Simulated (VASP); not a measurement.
# MgSn2N2 (P-4m2) in VASP: notebook

The runs below take MgSn2N2 through single point, relaxation of cell and atoms, with PBE.

Everything below comes from runs of VASP 6.6.1. Logs are shortened: lines on timing, memory, paths and dates and some standing lists are left out, and cuts for length are marked.

## 1. The cell of the first run

It takes space group P-4m2 (No. 115, tetragonal). Conventional cell: a = 3.385 Å, b = 3.385 Å, c = 7.979 Å, α = 90.00°, β = 90.00°, γ = 90.00°. Sn (site symmetry 2mm) has 2 N at 2.11 Å within 2.8 Å. Mg (site symmetry -4m2) has 4 N at 2.09 Å within 2.8 Å. Within 2.8 Å of N (site symmetry 2mm) lie 2 Mg at 2.09 Å and 2 Sn at 2.11 Å.

## 2. Single point, PBE

INCAR

```
SYSTEM = MgSn2N2
PREC = Accurate
ENCUT = 520
EDIFF = 1E-6
ISMEAR = -1
SIGMA = 0.05
LREAL = .False.
LASPH = .True.
NELM = 80
ALGO = Normal
ISIF = 2
LWAVE = .False.
LCHARG = .False.
GGA = PE
NBANDS = 28
```

KPOINTS

```
regular mesh
0
Gamma
  8 8 4
  0 0 0
```

POSCAR

```
MgSn2N2
1.0
    3.3854146599      0.0000000000      0.0000000000
    0.0000000000      3.3854146599      0.0000000000
    0.0000000000      0.0000000000      7.9787979390
Sn Mg N
2 1 2
Direct
    0.0000000000      0.0000000000      0.3119410948
    0.0000000000      0.0000000000      0.6880589052
    0.5000000000      0.5000000000      0.0000000000
    0.5000000000      0.0000000000      0.8461159731
    0.0000000000      0.5000000000      0.1538840269
```

Potentials or basis: VASP PAW PBE potentials, release 64 (Sn_d, Mg, N).

Run with:

```
cat potpaw_PBE.64/Sn_d/POTCAR potpaw_PBE.64/Mg/POTCAR potpaw_PBE.64/N/POTCAR > POTCAR
mpirun -np 1 vasp_std > vasp.out
```

OUTCAR:

```text
SYSTEM = MgSn2N2
   PREC = Accurate
   ENCUT = 520
   EDIFF = 1E-6
   ISMEAR = -1
   LREAL = .False.
   LASPH = .True.
   NELM = 80
   ISIF = 2
   GGA = PE

 ion  position               nearest neighbor table
   1  0.000  0.000  0.312-   5 2.11   5 2.11   2 3.00   3 3.45   3 3.45   3 3.45   3 3.45
   2  0.000  0.000  0.688-   4 2.11   4 2.11   1 3.00   3 3.45   3 3.45   3 3.45   3 3.45
   3  0.500  0.500  0.000-   4 2.09   5 2.09   4 2.09   5 2.09   1 3.45   2 3.45   1 3.45   1 3.45
                             2 3.45   2 3.45   1 3.45   2 3.45
   4  0.500  0.000  0.846-   3 2.09   3 2.09   2 2.11   2 2.11
   5  0.000  0.500  0.154-   3 2.09   3 2.09   1 2.11   1 2.11

  LATTYP: Found a simple tetragonal cell.
 ALAT       =     3.3854146599
 C/A-ratio  =     2.3568155575

  Lattice vectors:

 A1 = (   3.3854146599,   0.0000000000,   0.0000000000)
 A2 = (   0.0000000000,   3.3854146599,   0.0000000000)
 A3 = (   0.0000000000,   0.0000000000,   7.9787979390)

Analysis of symmetry for initial positions (statically):
=====================================================================
 Subroutine PRICEL returns:
 Original cell was already a primitive cell.

 Routine SETGRP: Setting up the symmetry group for a
 simple tetragonal supercell.

 Subroutine GETGRP returns: Found  8 space group operations
 (whereof  8 operations were pure point group operations)
 out of a pool of 16 trial point group operations.

The static configuration has the point symmetry D_2d.

Analysis of symmetry for dynamics (positions and initial velocities):
=====================================================================
 Subroutine PRICEL returns:
 Original cell was already a primitive cell.

 Routine SETGRP: Setting up the symmetry group for a
 simple tetragonal supercell.

 Subroutine GETGRP returns: Found  8 space group operations
 (whereof  8 operations were pure point group operations)
 out of a pool of 16 trial point group operations.

The dynamic configuration has the point symmetry D_2d.

 Subroutine INISYM returns: Found  8 space group operations
 (whereof  8 operations are pure point group operations),
 and found     1 'primitive' translations

----------------------------------------------------------------------------------------

                                     Primitive cell

  volume of cell :      91.4453

  direct lattice vectors                    reciprocal lattice vectors
     3.385414660  0.000000000  0.000000000     0.295384790  0.000000000  0.000000000
     0.000000000  3.385414660  0.000000000     0.000000000  0.295384790  0.000000000
     0.000000000  0.000000000  7.978797939     0.000000000  0.000000000  0.125332163

  length of vectors
     3.385414660  3.385414660  7.978797939     0.295384790  0.295384790  0.125332163

  position of ions in fractional coordinates (direct lattice)
     0.000000000  0.000000000  0.311941095
     0.000000000  0.000000000  0.688058905
     0.500000000  0.500000000  0.000000000
     0.500000000  0.000000000  0.846115973
     0.000000000  0.500000000  0.153884027

  ion indices of the primitive-cell ions
   primitive index   ion index
                 1           1
                 2           2
                 3           3
                 4           4
                 5           5

----------------------------------------------------------------------------------------

 KPOINTS: regular mesh

Automatic generation of k-mesh.
 Grid dimensions read from file:
 generate k-points for:    8    8    4

 Generating k-lattice:

  Cartesian coordinates                     Fractional coordinates (reciprocal lattice)
     0.036923099  0.000000000  0.000000000     0.125000000  0.000000000  0.000000000
     0.000000000  0.036923099  0.000000000     0.000000000  0.125000000  0.000000000
     0.000000000  0.000000000  0.031333041     0.000000000  0.000000000  0.250000000

  Length of vectors
     0.036923099  0.036923099  0.031333041

  Shift w.r.t. Gamma in fractional coordinates (k-lattice)
     0.000000000  0.000000000  0.000000000

 Subroutine IBZKPT returns following result:
 ===========================================

 Found     45 irreducible k-points:

 Following reciprocal coordinates:
            Coordinates               Weight
  0.000000  0.000000  0.000000      1.000000
  0.125000  0.000000  0.000000      4.000000
  0.250000  0.000000  0.000000      4.000000
  0.375000  0.000000  0.000000      4.000000
  0.500000  0.000000  0.000000      2.000000
  0.125000  0.125000  0.000000      4.000000
[... 16 lines left out ...]
  0.375000  0.125000  0.250000     16.000000
  0.500000  0.125000  0.250000      8.000000
 [... further k-points ...]
   k-points           NKPTS =     45   k-points in BZ     NKDIM =     45   number of bands    NBANDS=     28
   number of dos      NEDOS =    301   number of ions     NIONS =      5
   total plane-waves  NPLWV =  47040
   dimension x,y,z NGX =    28 NGY =   28 NGZ =   60
   dimension x,y,z NGXF=    56 NGYF=   56 NGZF=  120
   ions per type =               2   1   2
   NGX,Y,Z   is equivalent  to a cutoff of  13.75, 13.75, 12.50 a.u.
   NGXF,Y,Z  is equivalent  to a cutoff of  27.50, 27.50, 25.00 a.u.
 SYSTEM =  MgSn2N2
   PREC   = accura    normal or accurate (medium, high low for compatibility)
   ISTART =      0    job   : 0-new  1-cont  2-samecut
   ICHARG =      2    charge: 1-file 2-atom 10-const
   ISPIN  =      1    spin polarized calculation?
   LNONCOLLINEAR =      F non collinear calculations
   LSORBIT =      F    spin-orbit coupling
   LASPH  =      T    aspherical Exc in radial PAW
   ENCUT  =  520.0 eV  38.22 Ry    6.18 a.u.   6.29  6.29 14.84*2*pi/ulx,y,z
   NELM   =     80;   NELMIN=  2; NELMDL= -5     # of ELM steps
   EDIFF  = 0.1E-05   stopping-criterion for ELM
   LREAL  =      F    real-space projection
   EDIFFG = 0.1E-04   stopping-criterion for IOM
   NSW    =      0    number of steps for IOM
   IBRION =     -1    ionic relax: 0-MD 1-quasi-New 2-CG
   NFREE  =      0    steps in history (QN), initial steepest desc. (CG)
   ISIF   =      2    stress and relaxation
   ISYM   =      2    0-nonsym 1-usesym 2-fastsym
   POTIM  = 0.5000    time-step for ionic-motion
   TEBEG  =    0.0;   TEEND  =   0.0 temperature during run
   PSTRESS=    0.0 pullay stress
   NELECT =      40.0000    total number of electrons
   NUPDOWN=      -1.0000    fix difference up-down
   EMIN   =  10.00;   EMAX   =-10.00  energy-range for DOS
   EFERMI =   0.00;   METHOD = LEGACY
   ISMEAR =    -1;   SIGMA  =   0.05  broadening in eV -4-tet -1-fermi 0-gaus
   EFERMI_NEDOS =   21; number of points for ismear=-14 and -15
   IALGO  =     38    algorithm
   IMIX   =      4    mixing-type and parameters
     AMIX     =   0.40;   BMIX     =  1.00
     AMIX_MAG =   1.60;   BMIX_MAG =  1.00
  volume/ion in A,a.u.               =      18.29       123.42
  Fermi-wavevector in a.u.,A,eV,Ry     =   1.242723  2.348406 21.012308  1.544361
  Thomas-Fermi vector in A             =   2.377065
   LORBIT       =      0    0 simple, 1 ext, 2 COOP (PROOUT), +10 PAW based schemes
   GGA     = PE    functional components
   LHFCALC =     F    Hartree Fock is set to
   AEXX    =    0.0000 exact exchange contribution
   IVDW    =     0    specifies the selected vdW correction
   LEPSILON=     F    determine dielectric tensor
   LRPA    =     F    only Hartree local field effects (RPA)
 non-spin polarized calculation
  energy-cutoff  :      520.00
  volume of cell :       91.45
 maximum number of plane-waves:      2484
 NGX is ok and might be reduce to    28

 number of electron      39.9999992 magnetization

 Free energy of the ion-electron system (eV)
  ---------------------------------------------------
  ext. energy  EPLUGINS =         0.00000000
  ---------------------------------------------------
  free energy    TOTEN  =       -26.09208177 eV

  energy without entropy =      -26.07482300  energy(sigma->0) =      -26.08345238

 E-fermi :   5.6418     XC(G=0):  -9.8742

 val. band max:        5.6257605210   @ k =   0.2500   0.1250   0.2500
 cond. band min:       5.6534479340   @ k =   0.2500   0.2500   0.0000
 fundamental gap:      0.0276874130
 Fermi energy:         5.6417560786

 k-point     1 :       0.0000    0.0000    0.0000
  band No.  band energies     occupation
      1     -15.8240      2.00000
      2     -15.8222      2.00000
      3     -15.7380      2.00000
      4     -15.6553      2.00000
      5     -15.6553      2.00000
      6     -15.5844      2.00000
[... 20 lines left out ...]
     27      13.2769      0.00000
     28      13.6434      0.00000

 k-point     2 :       0.1250    0.0000    0.0000
  band No.  band energies     occupation
      1     -15.8100      2.00000
      2     -15.8076      2.00000
      3     -15.7324      2.00000
      4     -15.6672      2.00000
      5     -15.6545      2.00000
      6     -15.5939      2.00000
[... 20 lines left out ...]
     27      13.3386      0.00000
     28      13.8072      0.00000

 k-point     3 :       0.2500    0.0000    0.0000
  band No.  band energies     occupation
      1     -15.7916      2.00000
      2     -15.7730      2.00000
      3     -15.7359      2.00000
      4     -15.6693      2.00000
      5     -15.6526      2.00000
      6     -15.6139      2.00000
[... 20 lines left out ...]
     27      13.5307      0.00000
     28      14.0554      0.00000

 k-point     4 :       0.3750    0.0000    0.0000
  band No.  band energies     occupation
      1     -15.7962      2.00000
      2     -15.7583      2.00000
      3     -15.7378      2.00000
      4     -15.6506      2.00000
      5     -15.6430      2.00000
      6     -15.6280      2.00000
[... 578 lines left out ...]
     27      13.3516      0.00000
     28      14.3836      0.00000

 k-point    23 :       0.3750    0.1250    0.2500
  band No.  band energies     occupation
      1     -15.7923      2.00000
      2     -15.7435      2.00000
      3     -15.7297      2.00000
      4     -15.6539      2.00000
      5     -15.6398      2.00000
      6     -15.6213      2.00000
[... 20 lines left out ...]
     27      13.0275      0.00000
     28      13.9351      0.00000

 k-point    24 :       0.5000    0.1250    0.2500
  band No.  band energies     occupation
      1     -15.8053      2.00000
      2     -15.7436      2.00000
      3     -15.7202      2.00000
      4     -15.6497      2.00000
      5     -15.6429      2.00000
      6     -15.6110      2.00000
[... 20 lines left out ...]
     27      13.4381      0.00000
     28      13.5313      0.00000

 [... further k-points ...]
[... 5 lines left out ...]
  --------------------------------------------------------------------------------------
  -------------------------------------------------------------------------------------
  Total       -0.0960606     -0.0960606     -0.0994442      0.0000000      0.0000000      0.0000000
  in kB       -1.6830413     -1.6830413     -1.7423232      0.0000000      0.0000000      0.0000000
  external PRESSURE =      -1.7028020 kB  Pullay stress =       0.0000000 kB

 VOLUME and BASIS-vectors are now :
 -----------------------------------------------------------------------------
  energy-cutoff  :      520.00
  volume of cell :       91.45
      direct lattice vectors                 reciprocal lattice vectors
     3.385414660  0.000000000  0.000000000     0.295384790  0.000000000  0.000000000
     0.000000000  3.385414660  0.000000000     0.000000000  0.295384790  0.000000000
     0.000000000  0.000000000  7.978797939     0.000000000  0.000000000  0.125332163

 POSITION                                       TOTAL-FORCE (eV/Angst)
 -----------------------------------------------------------------------------------
      0.00000      0.00000      2.48891         0.000000      0.000000     -0.022696
      0.00000      0.00000      5.48988        -0.000000      0.000000      0.022696
      1.69271      1.69271      0.00000        -0.000000      0.000000      0.000000
      1.69271      0.00000      6.75099        -0.000000     -0.000000      0.014957
      0.00000      1.69271      1.22781        -0.000000      0.000000     -0.014957
 -----------------------------------------------------------------------------------
    total drift:                               -0.000000     -0.000000      0.000000

  FREE ENERGIE OF THE ION-ELECTRON SYSTEM (eV)
  ---------------------------------------------------
  free  energy   TOTEN  =       -26.0920817692 eV

  energy  without entropy=      -26.0748229988  energy(sigma->0) =      -26.08345238
```

Wall time 59 s (1 thread of AMD EPYC 9R45 (Zen 5), shared host); peak memory 0.24 GiB.

What came out:

```yaml
Free_energy: -26.0921 eV
Pressure: -0.2 GPa
Largest_force: 0.023 eV/Å
Band_gap_on_the_k_mesh: zero (bands 20 and 21 overlap by 1.55 eV)
```

Forces on the atoms (eV/Å):
```
Sn   0.000  0.000 -0.023
Sn   0.000  0.000  0.023
Mg   0.000  0.000  0.000
N    0.000  0.000  0.015
N    0.000  0.000 -0.015
```

Caveat: spin-orbit coupling is left out, which moves the levels of the heavy elements.

(Part 1 of 2 ends here.)

The gap in the log of VASP goes by the Fermi energy; the results here count the filled bands.